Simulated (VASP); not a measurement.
A run of VASP 6.6.1:

Contents of INCAR:

```
PREC = Accurate
ENCUT = 400
EDIFF = 1E-8
ISMEAR = -1
SIGMA = 0.05
LREAL = F
LASPH = T
NELM = 120
ALGO = Normal
ISIF = 2
LWAVE = F
LCHARG = F
GGA = PE
LEFG = T
NBANDS = 8
GGA_COMPAT = F
```

The input KPOINTS:

```
Automatic mesh
0
Gamma
  15 15 15
```

File POSCAR:

```
Al
1.0
    2.7433027372      0.0000000000      0.0000000000
    0.0000000000      2.7433027372      0.0000000000
    0.0000000000      0.0000000000      2.7433027372
Al
1
Direct
    0.0000000000      0.0000000000      0.0000000000
```

Potentials or basis: VASP PAW PBE potentials, release 64 (Al).

Run with:

```console
$ cat potpaw_PBE.64/Al/POTCAR > POTCAR
$ mpirun -np 1 vasp_std > vasp.out
```

Hardware: 1 thread of AMD EPYC 7R13, on a shared host.

Problem. Estimate the wall time of this run.

Solution. It took 19 s on 1 thread of AMD EPYC 7R13, on a shared host, peak memory 0.09 GiB. Counts: scf iterations 13, k points 120.
